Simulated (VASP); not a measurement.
Set up this calculation in VASP 6.6.1, as the native input.

```
Task                   : single point
Functional             : PBEsol
Potentials or basis    : VASP PAW PBE potentials, release 64 (Ra_sv, Si)
Cutoff                 : 500 eV
k mesh                 : 4 × 4 × 4
Occupations            : gaussian, width 0.05 eV
Spin                   : no spin polarisation
Dipole correction      : no
Further INCAR settings : ALGO = Normal; EDIFF = 1e-06; NBANDS = 16
```

The structure of RaSi2 lies in POSCAR:

```
RaSi2
1.0
    4.4115477812      0.0000000000      0.0000000000
   -2.2057738906      3.8205124485      0.0000000000
    0.0000000000      0.0000000000      5.4239188153
Ra Si
1 2
Direct
    0.0000000000      0.0000000000      0.0000000000
    0.3333333333      0.6666666667      0.5000000000
    0.6666666667      0.3333333333      0.5000000000
```

These files were run (other wordings do the same):

INCAR

```
SYSTEM = RaSi2
  PREC = Accurate
  ENCUT = 500
  EDIFF = 1E-6
  ISMEAR = 0
  SIGMA = 0.05
  LREAL = .FALSE.
  LASPH = .TRUE.
  NELM = 120
  ALGO = Normal
  ISIF = 2
  LWAVE = .FALSE.
  LCHARG = .TRUE.
  GGA = PS
  LELF = .TRUE.
  LVHAR = .TRUE.
  NBANDS = 16
  GGA_COMPAT = .FALSE.
```

KPOINTS

```
Automatic mesh
0
G
  4 4 4
  0 0 0
```

Potentials or basis: VASP PAW PBE potentials, release 64 (Ra_sv, Si).

Command:

```sh
$ cat potpaw_PBE.64/Ra_sv/POTCAR potpaw_PBE.64/Si/POTCAR > POTCAR
$ mpirun -np 1 vasp_std > vasp.out
```

Results of the run:

```yaml
Pressure: -6.2 GPa
Band_gap_on_the_k_mesh: zero (bands 9 and 10 overlap by 0.68 eV)
```

Caveat: the k points lie up to 0.41 Å⁻¹ apart, too coarse for converged energies and pressures of a metal; the PAW data sets were made with another functional, which shifts forces and pressure a little; spin-orbit coupling is left out, which moves the levels of the heavy elements.

Wall time 12 s on 1 thread of Intel(R) Xeon(R) Platinum 8559C (Emerald Rapids), with other jobs on the host, peak memory 0.2 GiB.
